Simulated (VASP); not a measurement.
The system is CaSiH6.

```xyz
8
Lattice="0.0000 3.7321 3.7321 3.7321 0.0000 3.7321 3.7321 3.7321 0.0000" Properties=species:S:1:pos:R:3 pbc="T T T"
Ca    3.7321    3.7321    3.7321
Si    0.0000    0.0000    0.0000
H     1.8838    3.7321    3.7321
H     5.5804    3.7321    3.7321
H     3.7321    1.8838    3.7321
H     3.7321    5.5804    3.7321
H     3.7321    3.7321    1.8838
H     3.7321    3.7321    5.5804
```

```yaml
Program: VASP 6.6.1
Task: relaxation of cell and atoms
Functional: PBEsol
Potentials_or_basis: VASP PAW PBE potentials, release 64 (Ca_sv, Si, H)
Cutoff: 600 eV
k_mesh: 6 × 6 × 6
Occupations: fermi-dirac, width 0.03 eV
Spin: no spin polarisation
```

At the start: pressure -2.0 GPa; volume 13.00 Å³/atom.

Problem. How do energy, volume and symmetry change on relaxing?

Solution. Over 9 steps the energy falls by 441.6 meV/atom and the volume is 13.20 Å³/atom (+1.6 %); space group Fm-3m (No. 225, to 0.1 Å) before and after.

Step by step:
| step | energy change (eV) | largest force (eV/Å) | pressure (GPa) | volume (Å³) |
| --- | --- | --- | --- | --- |
| 1 | 0.0000 | 3.6383 | -1.96 | 103.96 |
| 2 | -2.8896 | 1.7088 | -1.65 | 101.59 |
| 3 | -3.4861 | 0.2439 | 2.73 | 99.90 |
| 4 | -3.4983 | 0.0741 | 1.87 | 100.13 |
| 5 | -3.4982 | 0.0266 | 2.13 | 100.06 |
| 6 | -3.5238 | 0.0316 | 0.94 | 102.75 |
| 7 | -3.5314 | 0.0907 | -0.20 | 105.61 |
| 8 | -3.5315 | 0.0853 | -0.10 | 105.34 |
| 9 | -3.5330 | 0.0015 | 0.02 | 105.63 |

Final structure:
```
Ca Si H
1.0
     0.00000    3.75188    3.75188
     3.75188    0.00000    3.75188
     3.75188    3.75188    0.00000
Ca Si H
1 1 6
Direct
  0.50000 0.50000 0.50000
  0.00000 0.00000 0.00000
  0.78827 0.21173 0.21173
  0.21173 0.78827 0.78827
  0.21173 0.78827 0.21173
  0.78827 0.21173 0.78827
  0.21173 0.21173 0.78827
  0.78827 0.78827 0.21173
```

Caveat: the PAW data sets were made with another functional, which shifts forces and pressure a little.

Time and hardware: the PBEsol cell relaxation behind this (8 atoms in its input) took 2.3 min (wall time) on one MPI rank of Intel Xeon 6975P-C (Granite Rapids). Command: `mpirun -np 1 vasp_std > vasp.out`. The host was shared with other jobs, which can slow a run.
